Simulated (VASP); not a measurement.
Input of a VASP 6.6.1 run:

The input POSCAR:

```
Ag
1.0
    0.0000000000      2.0390975061      2.0390975061
    2.0390975061      0.0000000000      2.0390975061
    2.0390975061      2.0390975061      0.0000000000
Ag
1
Direct
    0.0000000000      0.0000000000      0.0000000000
```

INCAR.step1

```
ALGO = Normal
EDIFF = 1E-5
ENCUT = 550
GGA = PE
GGA_COMPAT = False
ISMEAR = 0
LASPH = True
LCHARG = False
LREAL = False
LWAVE = True
NBANDS = 12
NELM = 120
PREC = Accurate
SIGMA = 0.05
```

File INCAR.step2:

```
ALGO = Normal
EDIFF = 1E-6
ENCUT = 550
GGA_COMPAT = False
ISIF = 2
ISMEAR = 0
ISTART = 1
IVDW = 13
LASPH = True
LCHARG = False
LMIXTAU = True
LREAL = False
LWAVE = False
METAGGA = R2SCAN
NBANDS = 12
NELM = 120
PREC = Accurate
SIGMA = 0.05
VDW_A1 = 0.51559235
VDW_A2 = 5.77342911
VDW_S6 = 1.0
VDW_S8 = 0.6018749
```

KPOINTS

```
k-points
0
Gamma
  7 7 7
```

Potentials or basis: VASP PAW PBE potentials, release 64 (Ag).

Run with:

```bash
$ cat potpaw_PBE.64/Ag/POTCAR > POTCAR
$ cp INCAR.step1 INCAR
$ mpirun -np 1 vasp_std > vasp.out
$ cp INCAR.step2 INCAR
$ mpirun -np 1 vasp_std > vasp.out
```

Problem. What does it give for the dispersion energy per atom?

Solution. -0.197 eV.

Problem. Estimate the band gap on the k mesh.

Solution. Zero (an odd number of electrons rules out a gap without spin polarisation).

Problem. What does it give for the pressure?

Solution. 0.1 GPa.

Caveat: the k points lie up to 0.38 Å⁻¹ apart, too coarse for converged energies and pressures of a metal; the PAW data sets were made with another functional, which shifts forces and pressure a little.

Cost: the r2SCAN+D4 single point behind this took 19 s (wall time) on one MPI rank of Intel Xeon 8481C. The host was shared with other jobs, which can slow a run.
